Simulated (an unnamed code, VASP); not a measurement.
BP: VASP beside the unnamed code

File INCAR:

```
SYSTEM = BP
  ALGO = Normal
  EDIFF = 1E-7
  EDIFFG = -0.002
  ENCUT = 450
  GGA = PS
  GGA_COMPAT = .False.
  IBRION = 2
  ISIF = 2
  ISMEAR = 0
  LASPH = .True.
  LCHARG = .False.
  LREAL = .False.
  LWAVE = .False.
  NELM = 120
  NELMIN = 4
  NSW = 60
  PREC = Accurate
  SIGMA = 0.02
```

File KPOINTS:

```
k-points
0
Gamma
  9 9 9
  0 0 0
```

The input POSCAR:

```
BP
1.0
   -0.0181204507      2.2646154950      2.2646154950
    2.2646154950     -0.0181204507      2.2646154950
    2.2646154950      2.2646154950     -0.0181204507
B P
1 1
Direct
   -0.0001447383     -0.0001447383     -0.0001447383
    0.2501447383      0.2501447383      0.2501447383
```

Input for the unnamed code:

```yaml
crystal:
  lattice:
    - [-0.0181204682, 2.2646154854, 2.2646154854]
    - [2.2646154854, -0.0181204682, 2.2646154854]
    - [2.2646154854, 2.2646154854, -0.0181204682]
  atoms:
    - { symbol: B, position: [-0.0001447397, -0.0001447397, -0.0001447397] }
    - { symbol: P, position: [0.2501447397, 0.2501447397, 0.2501447397] }
basis:
  ecutwfc: 600.0
kpoints:
  mp_grid: { grid: [9, 9, 9] }
hamiltonian:
  xc: pbesol
  pseudopotentials: { kind: paw, paw: { folder: soft_1 } }
scf:
  occupations: { method: gaussian, width: 0.02 }
output:
  forces: true
  stress: true
  eigenvalues: true
relax:
  adjacent_minimum: "off"
  f_tol: 0.002
  max_steps: 40
```

Change from the starting cell: strained cell.

Alike in both runs: task relaxation of the atoms; functional PBEsol; k mesh 9 × 9 × 9; occupations gaussian, width 0.02 eV; no spin polarisation.

|  | VASP | unnamed code |
| --- | --- | --- |
| version | VASP 6.6.1 | unnamed code |
| potentials or method | VASP PAW PBE potentials, release 64 (B, P) | scalar-relativistic, plane waves, PAW |
| plane-wave cutoff (eV) | 450 | 600 |
| valence electrons in the cell | 8 | 8 |

|  | VASP | unnamed code | unnamed code less VASP |
| --- | --- | --- | --- |
| gap on the k mesh at the Fermi level, each at its own relaxed structure (eV) | 1.08 | 1.08 | +0.004 |

VASP's potentials were made for PBE, not for PBEsol, and the unnamed code warns of the same on its side. The unnamed code's warnings: stress scf threshold loose.

Time and hardware:

- unnamed code: 2.5 s of wall time on 4 threads of an AMD EPYC 7R13 (Zen 3), started by `dft run input.yaml --threads 4 --pin off --max-ram 10240MiB --backend cpu --events-out ev --progress --plain --runs-dir out`.

Each time is that of a single run on a host shared with other jobs, which can slow it. The unnamed code's time covers its whole relaxation, of 4 steps. The unnamed code was a development build. These times show the scale of the cost.
